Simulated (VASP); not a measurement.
LaSb:

```
CELL_PARAMETERS angstrom
0.00000 3.24500 3.24500
3.24500 0.00000 3.24500
3.24500 3.24500 0.00000
ATOMIC_POSITIONS crystal
La 0.00000 0.00000 0.00000
Sb 0.50000 0.50000 0.50000
```

- Program: VASP 6.6.1
- Task: relaxation of cell and atoms
- Functional: LDA
- Potentials or basis: VASP PAW LDA potentials, release 64 (La, Sb)
- Cutoff: 500 eV
- k mesh: 12 × 12 × 12
- Occupations: gaussian, width 0.1 eV
- Spin: no spin polarisation

At the start: pressure -2.3 GPa; volume 34.17 Å³/atom.

Task: How do energy, volume and symmetry change on relaxing?

Result: Over 3 steps the energy falls by 9.9 meV/atom and the volume is 32.82 Å³/atom (-4.0 %); space group Fm-3m (No. 225, to 0.1 Å) before and after.

Step by step:
```
step  energy change (eV)  largest force (eV/Å)  pressure (GPa)  volume (Å³)
   1              0.0000                0.0000           -2.27        68.34
   2             -0.0083                0.0000            1.96        63.67
   3             -0.0199                0.0000           -0.01        65.63
```

Final structure:
```cif
data_structure
_symmetry_space_group_name_H-M 'P 1'
_symmetry_Int_Tables_number 1
_cell_length_a 4.5277
_cell_length_b 4.5277
_cell_length_c 4.5277
_cell_angle_alpha 60.000
_cell_angle_beta 60.000
_cell_angle_gamma 60.000
_cell_volume 65.63
loop_
_atom_site_label
_atom_site_type_symbol
_atom_site_fract_x
_atom_site_fract_y
_atom_site_fract_z
_atom_site_occupancy
La1 La 0.00000 0.00000 0.00000 1
Sb1 Sb 0.50000 0.50000 0.50000 1
```

The LDA cell relaxation behind this (2 atoms in its input) needed 1.8 min of wall time on one MPI rank of Intel Xeon 8481C. Command: `mpirun -np 1 vasp_std > vasp.out`. The host was shared with other jobs, which can slow a run.
